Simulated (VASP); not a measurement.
Input of a VASP 6.6.1 run:

File INCAR:

```
SYSTEM = B15N16
PREC = Accurate
ENCUT = 520
EDIFF = 1E-6
ISMEAR = -1
SIGMA = 0.01
LREAL = Auto
LASPH = .True.
NELM = 120
ALGO = Normal
ISIF = 2
LWAVE = .False.
LCHARG = .False.
GGA = PE
NBANDS = 84
NELECT = 128.0
GGA_COMPAT = .False.
```

KPOINTS

```
Automatic mesh
0
Gamma
  1 1 1
  0 0 0
```

File POSCAR:

```
B15N16
1.0
   -3.6241103800      3.6241103800     -3.6241103800
    3.6241103800      3.6241103800      3.6241103800
    3.6241103800     -3.6241103800     -3.6241103800
B N
15 16
Direct
    0.2407176442      0.2404893125      0.4931505104
    0.0001962446      0.2526831599      0.7593680986
    0.0001848025      0.4999533831      0.4998835516
    0.0001825174      0.7594383022      0.2526157393
    0.2529183955     -0.0000352732      0.7593661246
    0.2407097164      0.4932143902      0.2404159629
    0.2529190909      0.7594269531     -0.0001161875
    0.5001843263     -0.0000429069      0.4998847974
    0.4934384110      0.2404759207      0.2404124254
    0.5001835640      0.4999535976     -0.0001059806
    0.5069329416      0.7472353562      0.7471604905
    0.7596671125     -0.0000489655      0.2526127756
    0.7596581009      0.2526896930     -0.0001140597
    0.7474678376      0.5067077519      0.7471617231
    0.7474613332      0.7472340256      0.5066514736
    0.0002076403     -0.0000250012      0.2744232553
    0.0001878081      0.2744873643     -0.0001107676
    0.0001956741      0.5042299769      0.7478903901
    0.0001768638      0.7479612990      0.5041549778
    0.2747113121     -0.0000503059     -0.0001210394
    0.2521915428      0.2519596996      0.7561680793
    0.2439205429      0.4956911734      0.4956159658
    0.2521836511      0.7562288691      0.2518843050
    0.5044599259     -0.0000344977      0.7478901635
    0.4959170084      0.2436927639      0.4956139225
    0.4959155540      0.4956858814      0.2436312691
    0.5044520785      0.7479567742     -0.0001072917
    0.7481923248     -0.0000569169      0.5041528806
    0.7564558592      0.2519522716      0.2518819581
    0.7481874494      0.5042223480     -0.0001098736
    0.7256737386      0.7254503976      0.7253904811
```

Potentials or basis: VASP PAW PBE potentials, release 64 (B, N).

Command:

```bash
$ cat potpaw_PBE.64/B/POTCAR potpaw_PBE.64/N/POTCAR > POTCAR
$ mpirun -np 1 vasp_gam > vasp.out
```

Task: Estimate the largest force.

Result: 0.021 eV/Å.

Forces on the atoms (eV/Å):
```
B    0.007  0.019 -0.007
B   -0.018  0.007  0.008
B    0.000  0.001  0.000
B   -0.019 -0.007 -0.008
B   -0.008  0.006  0.019
B    0.006  0.007 -0.018
B   -0.006 -0.018 -0.007
B   -0.001  0.001 -0.001
B    0.018  0.007 -0.006
B    0.000  0.001 -0.001
B    0.019 -0.007  0.006
B    0.008 -0.007  0.018
B    0.006 -0.018  0.006
B   -0.006 -0.008 -0.018
B   -0.008  0.018  0.008
N   -0.001 -0.002  0.002
N    0.000 -0.001  0.000
N    0.002 -0.010 -0.008
N    0.002  0.009  0.008
N    0.002  0.000  0.000
N   -0.010 -0.002  0.010
N   -0.001  0.009 -0.009
N   -0.009 -0.010  0.002
N    0.009 -0.010 -0.002
N    0.009  0.009  0.001
N    0.009 -0.002 -0.009
N    0.008  0.004  0.008
N   -0.006  0.010 -0.001
N   -0.002 -0.010  0.009
N   -0.008  0.003 -0.008
N   -0.001  0.000  0.000
```

Caveat: the k points lie up to 1.23 Å⁻¹ apart; the cell carries a net charge on a neutralising background, which shifts energy and pressure.

Timing: the PBE single point behind this (31 atoms in its input) took 23 s (wall time) on one MPI rank of AMD EPYC 9R45 (Zen 5). The host was shared with other jobs.
